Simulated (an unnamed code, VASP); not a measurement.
**SnH2C: VASP beside the unnamed code**

```
CELL_PARAMETERS angstrom
3.58792 0.00000 0.00000
-1.79396 3.10723 0.00000
0.00000 0.00000 32.00000
ATOMIC_POSITIONS crystal
C 0.33333 0.66667 0.51047
Sn 0.66667 0.33333 0.48953
H 0.33333 0.66667 0.54488
H 0.66667 0.33333 0.43543
```

Alike in both runs: task single point; functional PBE; dispersion D3(BJ); k mesh 9 × 9 × 1; occupations gaussian, width 0.02 eV; non-collinear spin, spin-orbit coupling.

```csv
,VASP,unnamed code
version,VASP 6.6.1,unnamed code
potentials or method,"VASP PAW PBE potentials, release 64 (C, Sn_d, H), cutoff 520 eV","plane waves, PAW"
valence electrons in the cell,20,20
```

The unnamed code gave:

```
rms of the force components (eV/Å) : 0.004
net moment per atom (μB)           : 0.00
```

Q: Estimate VASP's values.

A: rms of the force components (eV/Å): 0.014; net moment per atom (μB): 0.00.

Atom by atom the forces differ by 0.012 eV/Å (rms over components).
